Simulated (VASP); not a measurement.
# HoSiI4 (P2/m) in VASP: relaxation of cell and atoms with PBE

Aim: the relaxation of cell and atoms of HoSiI4 with PBE.

All numbers are computed with VASP 6.6.1; they aren't measurements. Logs are shortened: lines on timing, memory, paths and dates and some standing lists are left out, and cuts for length are marked.

## 1. The cell of the first run

Symmetry: P2/m, No. 10, monoclinic system. The conventional cell has a = 6.572 Å, b = 4.922 Å, c = 6.604 Å, α = 90.00°, β = 92.49°, γ = 90.00°. Within 3.8 Å of Ho (site symmetry 2/m) lie 6 I at 2.86 to 3.01 Å. Si (site symmetry 2/m) has 6 I at 2.83 to 3.11 Å within 3.7 Å. I (site symmetry m) has 1 Si at 2.83 Å and 2 Ho at 3.01 Å and 1 I at 3.48 Å within 3.7 Å. Within 3.9 Å of I (site symmetry m) lie 1 Ho at 2.86 Å and 2 Si at 3.11 Å and 1 I at 3.82 Å.

The cell was generated, and may not be a known phase.

## 2. Relaxation of cell and atoms, PBE

The input, INCAR:

```
ALGO = Normal
EDIFF = 1E-7
EDIFFG = -0.08
ENCUT = 500
GGA = PE
GGA_COMPAT = F
IBRION = 2
ISIF = 3
ISMEAR = 0
LASPH = T
LCHARG = F
LMAXMIX = 6
LREAL = F
LWAVE = F
NELM = 200
NELMIN = 4
NSW = 36
PREC = Accurate
SIGMA = 0.2
```

The input, KPOINTS:

```
k-points
0
Gamma
  3 3 3
```

The input, POSCAR:

```
HoSiI4
1.0
    6.5723204100      0.0000000000      0.0000000000
    0.0000000000      4.9218527100      0.0000000000
   -0.2874015500      0.0000000000      6.5980811400
Ho Si I
1 1 4
Direct
    0.5000000000      0.5000000000      0.5000000000
    0.0000000000      0.0000000000      0.0000000000
    0.6749640100      0.0000000000      0.7049909800
    0.8132470300      0.5000000000      0.2132950000
    0.1867529700      0.5000000000      0.7867050000
    0.3250359900      0.0000000000      0.2950090200
```

Potentials or basis: VASP PAW PBE potentials, release 64 (Ho_3, Si, I), 4f in core.

Started as:

```bash
> cat potpaw_PBE.64/Ho_3/POTCAR potpaw_PBE.64/Si/POTCAR potpaw_PBE.64/I/POTCAR > POTCAR
> mpirun -np 1 vasp_std > vasp.out
```

OUTCAR:

```text
EDIFF = 1E-7
   EDIFFG = -0.08
   ENCUT = 500
   GGA = PE
   IBRION = 2
   ISIF = 3
   ISMEAR = 0
   LASPH = T
   LREAL = F
   NELM = 200
   NELMIN = 4
   NSW = 36
   PREC = Accurate

 ion  position               nearest neighbor table
   1  0.500  0.500  0.500-   4 2.86   5 2.86   3 3.01   6 3.01   3 3.01   6 3.01
   2  0.000  0.000  0.000-   3 2.83   6 2.83   5 3.11   4 3.11   4 3.11   5 3.11
   3  0.675  0.000  0.705-   2 2.83   1 3.01   1 3.01   6 3.48
   4  0.813  0.500  0.213-   1 2.86   2 3.11   2 3.11
   5  0.187  0.500  0.787-   1 2.86   2 3.11   2 3.11
   6  0.325  0.000  0.295-   2 2.83   1 3.01   1 3.01   3 3.48

  LATTYP: Found a simple monoclinic cell.
 ALAT       =     6.5723204100
 B/A-ratio  =     0.7488759529
 C/A-ratio  =     1.0048715113
 COS(beta)  =    -0.0435170898

  Lattice vectors:

 A1 = (   6.5723204100,   0.0000000000,   0.0000000000)
 A2 = (   0.0000000000,   4.9218527100,   0.0000000000)
 A3 = (  -0.2874015500,   0.0000000000,   6.5980811400)

Analysis of symmetry for initial positions (statically):
=====================================================================
 Subroutine PRICEL returns:
 Original cell was already a primitive cell.

 Routine SETGRP: Setting up the symmetry group for a
 simple monoclinic supercell.

 Subroutine GETGRP returns: Found  4 space group operations
 (whereof  4 operations were pure point group operations)
 out of a pool of  4 trial point group operations.

The static configuration has the point symmetry C_2h.

Analysis of symmetry for dynamics (positions and initial velocities):
=====================================================================
 Subroutine PRICEL returns:
 Original cell was already a primitive cell.

 Routine SETGRP: Setting up the symmetry group for a
 simple monoclinic supercell.

 Subroutine GETGRP returns: Found  4 space group operations
 (whereof  4 operations were pure point group operations)
 out of a pool of  4 trial point group operations.

The dynamic configuration has the point symmetry C_2h.

 Subroutine INISYM returns: Found  4 space group operations
 (whereof  4 operations are pure point group operations),
 and found     1 'primitive' translations

----------------------------------------------------------------------------------------

                                     Primitive cell

  volume of cell :     213.4347

  direct lattice vectors                    reciprocal lattice vectors
     6.572320410  0.000000000  0.000000000     0.152153264  0.000000000  0.006627546
     0.000000000  4.921852710  0.000000000     0.000000000  0.203175523  0.000000000
    -0.287401550  0.000000000  6.598081140     0.000000000  0.000000000  0.151559215

  length of vectors
     6.572320410  4.921852710  6.604337543     0.152297538  0.203175523  0.151559215

  position of ions in fractional coordinates (direct lattice)
     0.500000000  0.500000000  0.500000000
     0.000000000  0.000000000  0.000000000
     0.674964010  0.000000000  0.704990980
     0.813247030  0.500000000  0.213295000
     0.186752970  0.500000000  0.786705000
     0.325035990  0.000000000  0.295009020

  ion indices of the primitive-cell ions
   primitive index   ion index
                 1           1
                 2           2
                 3           3
                 4           4
                 5           5
                 6           6

----------------------------------------------------------------------------------------

 KPOINTS: k-points

Automatic generation of k-mesh.
 Grid dimensions read from file:
 generate k-points for:    3    3    3

 Generating k-lattice:

  Cartesian coordinates                     Fractional coordinates (reciprocal lattice)
     0.050717755  0.000000000  0.002209182     0.333333333  0.000000000 -0.000000000
     0.000000000  0.067725174  0.000000000     0.000000000  0.333333333  0.000000000
     0.000000000  0.000000000  0.050519738     0.000000000  0.000000000  0.333333333

  Length of vectors
     0.050765846  0.067725174  0.050519738

  Shift w.r.t. Gamma in fractional coordinates (k-lattice)
     0.000000000  0.000000000  0.000000000

 Subroutine IBZKPT returns following result:
 ===========================================

 Found     10 irreducible k-points:

 Following reciprocal coordinates:
            Coordinates               Weight
  0.000000  0.000000  0.000000      1.000000
  0.333333  0.000000  0.000000      2.000000
  0.000000  0.333333  0.000000      2.000000
  0.333333  0.333333  0.000000      4.000000
  0.000000  0.000000  0.333333      2.000000
  0.333333  0.000000  0.333333      2.000000
 -0.333333  0.000000  0.333333      2.000000
  0.000000  0.333333  0.333333      4.000000
  0.333333  0.333333  0.333333      4.000000
 -0.333333  0.333333  0.333333      4.000000
   k-points           NKPTS =     10   k-points in BZ     NKDIM =     10   number of bands    NBANDS=     24
   number of dos      NEDOS =    301   number of ions     NIONS =      6
   total plane-waves  NPLWV =  82944
   dimension x,y,z NGX =    48 NGY =   36 NGZ =   48
   dimension x,y,z NGXF=    96 NGYF=   72 NGZF=   96
   ions per type =               1   1   4
   NGX,Y,Z   is equivalent  to a cutoff of  12.14, 12.16, 12.08 a.u.
   NGXF,Y,Z  is equivalent  to a cutoff of  24.28, 24.32, 24.17 a.u.
 SYSTEM =  unknown system
   PREC   = accura    normal or accurate (medium, high low for compatibility)
   ISTART =      0    job   : 0-new  1-cont  2-samecut
   ICHARG =      2    charge: 1-file 2-atom 10-const
   ISPIN  =      1    spin polarized calculation?
   LNONCOLLINEAR =      F non collinear calculations
   LSORBIT =      F    spin-orbit coupling
   LASPH  =      T    aspherical Exc in radial PAW
   ENCUT  =  500.0 eV  36.75 Ry    6.06 a.u.  11.98  8.97 12.04*2*pi/ulx,y,z
   NELM   =    200;   NELMIN=  4; NELMDL= -5     # of ELM steps
   EDIFF  = 0.1E-06   stopping-criterion for ELM
   LREAL  =      F    real-space projection
   EDIFFG = -.8E-01   stopping-criterion for IOM
   NSW    =     36    number of steps for IOM
   IBRION =      2    ionic relax: 0-MD 1-quasi-New 2-CG
   NFREE  =      1    steps in history (QN), initial steepest desc. (CG)
   ISIF   =      3    stress and relaxation
   ISYM   =      2    0-nonsym 1-usesym 2-fastsym
   POTIM  = 0.5000    time-step for ionic-motion
   TEBEG  =    0.0;   TEEND  =   0.0 temperature during run
   PSTRESS=    0.0 pullay stress
   NELECT =      41.0000    total number of electrons
   NUPDOWN=      -1.0000    fix difference up-down
   EMIN   =  10.00;   EMAX   =-10.00  energy-range for DOS
   EFERMI =   0.00;   METHOD = LEGACY
   ISMEAR =     0;   SIGMA  =   0.20  broadening in eV -4-tet -1-fermi 0-gaus
   EFERMI_NEDOS =   21; number of points for ismear=-14 and -15
   IALGO  =     38    algorithm
   IMIX   =      4    mixing-type and parameters
     AMIX     =   0.40;   BMIX     =  1.00
     AMIX_MAG =   1.60;   BMIX_MAG =  1.00
  volume/ion in A,a.u.               =      35.57       240.05
  Fermi-wavevector in a.u.,A,eV,Ry     =   0.944600  1.785035 12.140050  0.892269
  Thomas-Fermi vector in A             =   2.072420
   LORBIT       =      0    0 simple, 1 ext, 2 COOP (PROOUT), +10 PAW based schemes
   GGA     = PE    functional components
   LHFCALC =     F    Hartree Fock is set to
   AEXX    =    0.0000 exact exchange contribution
   IVDW    =     0    specifies the selected vdW correction
   LEPSILON=     F    determine dielectric tensor
   LRPA    =     F    only Hartree local field effects (RPA)
 conjugate gradient relaxation of ions
 non-spin polarized calculation
 Gauss-broadening in eV      SIGMA  =   0.20
  energy-cutoff  :      500.00
  volume of cell :      213.43
 maximum number of plane-waves:      5429
   NGX = 23   NGY = 17   NGZ = 25

--------------------------------------- Ionic step        1  -------------------------------------------

 number of electron      41.0000000 magnetization

 Free energy of the ion-electron system (eV)
  ---------------------------------------------------
  ext. energy  EPLUGINS =         0.00000000
  ---------------------------------------------------
  free energy    TOTEN  =       -18.94509110 eV

  energy without entropy =      -18.87724135  energy(sigma->0) =      -18.91116622

------------------------ aborting loop because EDIFF is reached ----------------------------------------

  FORCE on cell =-STRESS in cart. coord.  units (eV):
  Direction    XX          YY          ZZ          XY          YZ          ZX
  --------------------------------------------------------------------------------------
  -------------------------------------------------------------------------------------
  Total        5.9182034      1.9366273      5.4974165      0.0000000      0.0000000      1.1742775
  in kB       44.4258222     14.5375641     41.2671268      0.0000000      0.0000000      8.8148784
  external PRESSURE =      33.4101710 kB  Pullay stress =       0.0000000 kB
[... 101 lines left out ...]
  FREE ENERGIE OF THE ION-ELECTRON SYSTEM (eV)
  ---------------------------------------------------
  free  energy   TOTEN  =       -19.2687983118 eV

  energy  without entropy=      -19.1830318681  energy(sigma->0) =      -19.22591509

[... ionic steps 4 to 9 ...]

--------------------------------------- Ionic step       10  -------------------------------------------

 number of electron      40.9999999 magnetization

------------------------ aborting loop because EDIFF is reached ----------------------------------------

  FORCE on cell =-STRESS in cart. coord.  units (eV):
  Direction    XX          YY          ZZ          XY          YZ          ZX
  --------------------------------------------------------------------------------------
  -------------------------------------------------------------------------------------
  Total       -0.4796688     -0.5911516     -0.4240627      0.0000000      0.0000000      0.3614426
  in kB       -3.1694171     -3.9060409     -2.8019987      0.0000000      0.0000000      2.3882357
  external PRESSURE =      -3.2924855 kB  Pullay stress =       0.0000000 kB
[... 65 lines left out ...]
  energy  without entropy=      -19.5682328475  energy(sigma->0) =      -19.60174904

--------------------------------------- Ionic step       12  -------------------------------------------

 number of electron      41.0000000 magnetization

 Free energy of the ion-electron system (eV)
  ---------------------------------------------------
  ext. energy  EPLUGINS =         0.00000000
  ---------------------------------------------------
  free energy    TOTEN  =       -19.63632939 eV

  energy without entropy =      -19.56952886  energy(sigma->0) =      -19.60292912

 E-fermi :   4.0545     XC(G=0):  -7.9897

 val. band max:        4.0350573396   @ k =   0.3333   0.3333   0.3333
 cond. band min:       4.2450771293   @ k =  -0.3333   0.3333   0.3333
 fundamental gap:      0.2100197897
 Fermi energy:         4.0544954612

 k-point     1 :       0.0000    0.0000    0.0000
  band No.  band energies     occupation
      1     -21.7862      2.00000
      2     -21.6652      2.00000
      3     -21.5950      2.00000
      4     -10.3392      2.00000
      5      -9.8134      2.00000
      6      -9.7008      2.00000
[... 292 lines left out ...]
  FREE ENERGIE OF THE ION-ELECTRON SYSTEM (eV)
  ---------------------------------------------------
  free  energy   TOTEN  =       -19.6363293905 eV

  energy  without entropy=      -19.5695288570  energy(sigma->0) =      -19.60292912

 reached required accuracy - stopping structural energy minimisation
```

It took 7.2 min on 1 thread of Intel Xeon Platinum 8259CL at 2.50GHz (Skylake/Cascade Lake), shared host; peak memory 0.32 GiB.

Results:

```
Free energy                           : -19.6363 eV
Relaxed volume                        : 39.90 Å³/atom
Relaxed cell                          : a = 7.593 Å, b = 4.271 Å, c = 7.405 Å, α = 90.00°, β = 85.52°, γ = 90.00°
Space group after relaxing (to 0.1 Å) : P2/m (No. 10)
Energy gained by relaxing             : 115.2 meV/atom
Ionic steps                           : 12
Pressure after relaxing               : 0.1 GPa
Largest force after relaxing          : 0.053 eV/Å
Band gap on the k mesh                : zero (an odd number of electrons rules out a gap without spin polarisation)
```

Forces in eV/Å, atoms in the order of the input:
```
Ho   0.000  0.000  0.000
Si   0.000  0.000  0.000
I   -0.007  0.000 -0.006
I   -0.016  0.000  0.051
I    0.016  0.000 -0.051
I    0.007  0.000  0.006
```

Step by step:
| step | energy change (eV) | largest force (eV/Å) | pressure (GPa) | volume (Å³) |
| --- | --- | --- | --- | --- |
| 1 | 0.0000 | 0.7351 | 3.34 | 213.43 |
| 2 | -0.3228 | 0.1278 | -0.40 | 237.09 |
| 3 | -0.3237 | 0.1017 | -0.59 | 238.80 |
| 4 | -0.4032 | 0.1143 | -0.40 | 237.19 |
| 5 | -0.5340 | 0.0572 | 0.58 | 231.34 |
| 6 | -0.5465 | 0.2300 | 1.13 | 228.10 |
| 7 | -0.5940 | 0.3584 | 0.76 | 231.26 |
| 8 | -0.6166 | 0.5168 | 0.36 | 235.55 |
| 9 | -0.6511 | 0.3956 | 0.12 | 237.64 |
| 10 | -0.6821 | 0.1590 | -0.33 | 242.48 |
| 11 | -0.6902 | 0.0877 | -0.02 | 240.40 |
| 12 | -0.6912 | 0.0529 | 0.14 | 239.38 |

Final structure:
```yaml
crystal:
  lattice:
    - [7.57901, 0.00000, 0.45733]
    - [0.00000, 4.27084, 0.00000]
    - [0.13301, 0.00000, 7.40351]
  atoms:
    - { symbol: Ho, position: [0.50000, 0.50000, 0.50000] }
    - { symbol: Si, position: [0.00000, 0.00000, 0.00000] }
    - { symbol: I, position: [0.67953, 0.00000, 0.70966] }
    - { symbol: I, position: [0.81631, 0.50000, 0.21190] }
    - { symbol: I, position: [0.18369, 0.50000, 0.78810] }
    - { symbol: I, position: [0.32047, 0.00000, 0.29034] }
```

Caveat: the k points lie up to 0.49 Å⁻¹ apart in the final cell, too coarse for converged energies and pressures of a metal; a cell axis changed by over 15 % at a fixed basis, so the end point is rough; spin-orbit coupling is left out, which moves the levels of the heavy elements; the 4f electrons are frozen in the core, so they carry no moment and show no levels; an odd number of electrons without spin polarisation forces a metal; a magnetic or distorted state may lie lower; the run has no spin polarisation; the relaxation stopped at a loose force limit of 0.08 eV/Å, so its end isn't a converged minimum. Spin polarisation is off, so any magnetic state and its effect on volume and gap are missing.

The gap in the log of VASP goes by the Fermi energy; the results here count the filled bands.